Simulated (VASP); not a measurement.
# C19O in VASP: single point with LDA

Aim: the single point of C19O with LDA.

Program: VASP 6.6.1. These are calculated values, not measurements. Logs are shortened: lines on timing, memory, paths and dates and some standing lists are left out, and cuts for length are marked.

### 1 The cell of the first run

The cell holds a slab with vacuum, 20 atoms: a = 7.398 Å, b = 7.398 Å, c = 12.000 Å, α = 90.00°, β = 90.00°, γ = 120.00°.

### 2 Single point, LDA

File INCAR:

```
SYSTEM = C19O
PREC = Accurate ; ENCUT = 1000
EDIFF = 1E-6 ; ISMEAR = 0
SIGMA = 0.05 ; LREAL = Auto
LASPH = .TRUE. ; NELM = 120
ALGO = Normal ; ISIF = 2
LWAVE = .FALSE. ; LCHARG = .FALSE.
GGA = CA ; NBANDS = 57
GGA_COMPAT = .FALSE. ; NELMDL = -8
```

File KPOINTS:

```
regular mesh
0
G
  2 2 1
  0 0 0
```

File POSCAR:

```
C19O
1.0
    7.3980000000      0.0000000000      0.0000000000
   -3.6990000000      6.4068560000      0.0000000000
    0.0000000000      0.0000000000     12.0000000000
C O
19 1
Direct
    0.0076429966      0.0079834789      0.0713360000
    0.2287214168      0.1185509710      0.0712314167
    0.0078717222      0.3393341445      0.0713985833
    0.2284976526      0.4496695415      0.0714072500
    0.0057270623      0.6724841326      0.0712839167
    0.2306795809      0.7850060935      0.0710455833
    0.3412602298      0.0061084563      0.0709496667
    0.5619500266      0.1164377660      0.0709736667
    0.3390764816      0.3392086540      0.0713288333
    0.5640748775      0.4516658405      0.0713468333
    0.3410021378      0.6746795932      0.0712420000
    0.5621338904      0.7852804870      0.0712382500
    0.6724429550      0.0059375457      0.0709780000
    0.8973315895      0.1183190320      0.0712860833
    0.6743864765      0.3413149913      0.0712673333
    0.8954185914      0.4518298835      0.0713613333
    0.6745886036      0.6727054580      0.0713857500
    0.8951992446      0.7830002735      0.0713423333
    0.4825028225      0.9246474402      0.3170644167
    0.3132953728      0.8398167526      0.3426156667
```

Potentials or basis: VASP PAW LDA potentials, release 64 (C_h, O_h).

On the command line:

```bash
$ cat potpaw_LDA.64/C_h/POTCAR potpaw_LDA.64/O_h/POTCAR > POTCAR
$ mpirun -np 1 vasp_std > vasp.out
```

OUTCAR:

```text
SYSTEM = C19O
   PREC = Accurate
   ENCUT = 1000
   EDIFF = 1E-6
   ISMEAR = 0
   LREAL = Auto
   LASPH = .TRUE.
   NELM = 120
   ISIF = 2
   GGA = CA
   NELMDL = -8

 ion  position               nearest neighbor table
   1  0.008  0.008  0.071-  14 1.41   2 1.42  18 1.44
   2  0.229  0.119  0.071-   9 1.41   1 1.42   7 1.44
   3  0.008  0.339  0.071-   4 1.41  14 1.42  16 1.44
   4  0.228  0.450  0.071-   3 1.41   9 1.42  11 1.44
   5  0.006  0.672  0.071-  16 1.41  18 1.42   6 1.44
   6  0.231  0.785  0.071-  11 1.41   7 1.42   5 1.44
[... 10 lines left out ...]
  17  0.675  0.673  0.071-  18 1.41  10 1.42  12 1.44
  18  0.895  0.783  0.071-  17 1.41   5 1.42   1 1.44
  19  0.483  0.925  0.317-  20 1.13
  20  0.313  0.840  0.343-  19 1.13

  LATTYP: Found a hexagonal cell.
 ALAT       =     7.3980000000
 C/A-ratio  =     1.6220600162

  Lattice vectors:

 A1 = (   7.3980000000,   0.0000000000,   0.0000000000)
 A2 = (  -3.6990000000,   6.4068560000,   0.0000000000)
 A3 = (   0.0000000000,   0.0000000000,  12.0000000000)

Analysis of symmetry for initial positions (statically):
=====================================================================
 Subroutine PRICEL returns:
 Original cell was already a primitive cell.

 Routine SETGRP: Setting up the symmetry group for a
 hexagonal supercell.

 Subroutine GETGRP returns: Found  1 space group operations
 (whereof  1 operations were pure point group operations)
 out of a pool of 24 trial point group operations.

The static configuration has the point symmetry C_1 .

Analysis of symmetry for dynamics (positions and initial velocities):
=====================================================================
 Subroutine PRICEL returns:
 Original cell was already a primitive cell.

 Routine SETGRP: Setting up the symmetry group for a
 hexagonal supercell.

 Subroutine GETGRP returns: Found  1 space group operations
 (whereof  1 operations were pure point group operations)
 out of a pool of 24 trial point group operations.

The dynamic configuration has the point symmetry C_1 .

 Subroutine INISYM returns: Found  1 space group operations
 (whereof  1 operations are pure point group operations),
 and found     1 'primitive' translations

----------------------------------------------------------------------------------------
[... 111 lines left out ...]
   NSW    =      0    number of steps for IOM
   IBRION =     -1    ionic relax: 0-MD 1-quasi-New 2-CG
   NFREE  =      0    steps in history (QN), initial steepest desc. (CG)
   ISIF   =      2    stress and relaxation
   ISYM   =      2    0-nonsym 1-usesym 2-fastsym
   POTIM  = 0.5000    time-step for ionic-motion
   TEBEG  =    0.0;   TEEND  =   0.0 temperature during run
   PSTRESS=    0.0 pullay stress
   NELECT =      82.0000    total number of electrons
   NUPDOWN=      -1.0000    fix difference up-down
   EMIN   =  10.00;   EMAX   =-10.00  energy-range for DOS
   EFERMI =   0.00;   METHOD = LEGACY
   ISMEAR =     0;   SIGMA  =   0.05  broadening in eV -4-tet -1-fermi 0-gaus
   EFERMI_NEDOS =   21; number of points for ismear=-14 and -15
   IALGO  =     38    algorithm
   IMIX   =      4    mixing-type and parameters
     AMIX     =   0.40;   BMIX     =  1.00
     AMIX_MAG =   1.60;   BMIX_MAG =  1.00
  volume/ion in A,a.u.               =      28.44       191.91
  Fermi-wavevector in a.u.,A,eV,Ry     =   0.858419  1.622176 10.025902  0.736883
  Thomas-Fermi vector in A             =   1.975621
   LORBIT       =      0    0 simple, 1 ext, 2 COOP (PROOUT), +10 PAW based schemes
   GGA     = CA    functional components
   LHFCALC =     F    Hartree Fock is set to
   AEXX    =    0.0000 exact exchange contribution
   IVDW    =     0    specifies the selected vdW correction
   LEPSILON=     F    determine dielectric tensor
   LRPA    =     F    only Hartree local field effects (RPA)
 non-spin polarized calculation
 Gauss-broadening in eV      SIGMA  =   0.05
  energy-cutoff  :     1000.00
  volume of cell :      568.78
 maximum number of plane-waves:     40810
 NGX is ok and might be reduce to    80

 number of electron      82.0000001 magnetization

 Free energy of the ion-electron system (eV)
  ---------------------------------------------------
  ext. energy  EPLUGINS =         0.00000000
  ---------------------------------------------------
  free energy    TOTEN  =      -197.08677210 eV

  energy without entropy =     -197.08654785  energy(sigma->0) =     -197.08665997

 E-fermi :  -1.5207     XC(G=0):  -4.2942

 val. band max:       -1.6264307654   @ k =   0.0000   0.0000   0.0000
 cond. band min:      -1.4128440969   @ k =   0.0000   0.0000   0.0000
 fundamental gap:      0.2135866684
 Fermi energy:        -1.5207340323

 k-point     1 :       0.0000    0.0000    0.0000
  band No.  band energies     occupation
      1     -26.1683      2.00000
      2     -20.8125      2.00000
      3     -18.3379      2.00000
      4     -18.3267      2.00000
      5     -18.2093      2.00000
      6     -18.2019      2.00000
[... 213 lines left out ...]
     52       4.1484      0.00000
     53       4.3261      0.00000
 [bands above 53 left out]

------------------------ aborting loop because EDIFF is reached ----------------------------------------

  FORCE on cell =-STRESS in cart. coord.  units (eV):
  Direction    XX          YY          ZZ          XY          YZ          ZX
  --------------------------------------------------------------------------------------
  -------------------------------------------------------------------------------------
  Total       -9.1421130     -9.2573099     -0.0749195      0.0892985     -0.0373869     -0.0470782
  in kB      -25.7523362    -26.0768333     -0.2110400      0.2515441     -0.1053147     -0.1326142
  external PRESSURE =     -17.3467365 kB  Pullay stress =       0.0000000 kB

 VOLUME and BASIS-vectors are now :
 -----------------------------------------------------------------------------
  energy-cutoff  :     1000.00
  volume of cell :      568.78
      direct lattice vectors                 reciprocal lattice vectors
     7.398000000  0.000000000  0.000000000     0.135171668  0.078041398  0.000000000
    -3.699000000  6.406856000  0.000000000     0.000000000  0.156082796  0.000000000
     0.000000000  0.000000000 12.000000000     0.000000000  0.000000000  0.083333333

 POSITION                                       TOTAL-FORCE (eV/Angst)
 -----------------------------------------------------------------------------------
      0.02701      0.05115      0.85603         0.002276      0.000421      0.000897
      1.25356      0.75954      0.85478         0.001080     -0.002465      0.001926
     -1.19696      2.17406      0.85678        -0.002613      0.004680     -0.000977
      0.02710      2.88097      0.85689         0.003477      0.010428     -0.000244
     -2.44515      4.30851      0.85541        -0.002245     -0.000596      0.000552
     -1.19717      5.02942      0.85255        -0.003143      0.001665      0.000259
[... 12 lines left out ...]
      0.14928      5.92408      3.80477         0.186335      0.105782     -0.057232
     -0.78872      5.38059      4.11139        -0.182973     -0.108690      0.058280
 -----------------------------------------------------------------------------------
    total drift:                               -0.001339      0.001735     -0.000073

  FREE ENERGIE OF THE ION-ELECTRON SYSTEM (eV)
  ---------------------------------------------------
  free  energy   TOTEN  =      -197.0867720958 eV

  energy  without entropy=     -197.0865478454  energy(sigma->0) =     -197.08665997
```

It took 14 min on 1 thread of Intel Xeon Platinum 8559C (Emerald Rapids), shared host; peak memory 1 GiB.

What came out:

| Item | Value |
| --- | --- |
| Free energy | -197.0868 eV |
| Largest force | 0.222 eV/Å |
| Band gap on the k mesh | 0.21 eV |

Forces on the atoms (eV/Å):
```
C    0.002  0.000  0.001
C    0.001 -0.002  0.002
C   -0.003  0.005 -0.001
C    0.003  0.010  0.000
C   -0.002 -0.001  0.001
C   -0.003  0.002  0.000
C   -0.005 -0.008  0.002
C   -0.006 -0.011  0.002
C    0.004 -0.005  0.002
C   -0.005 -0.001  0.001
C    0.009  0.002 -0.002
C    0.004 -0.002 -0.006
C    0.019 -0.017 -0.001
C   -0.006 -0.011 -0.001
C   -0.004  0.016 -0.001
C   -0.001  0.007  0.000
C   -0.010  0.011  0.000
C    0.000  0.008  0.001
C    0.186  0.106 -0.057
O   -0.183 -0.109  0.058
```

Caveat: the k points lie up to 0.49 Å⁻¹ apart; there is no dipole correction, which matters where the two faces differ.
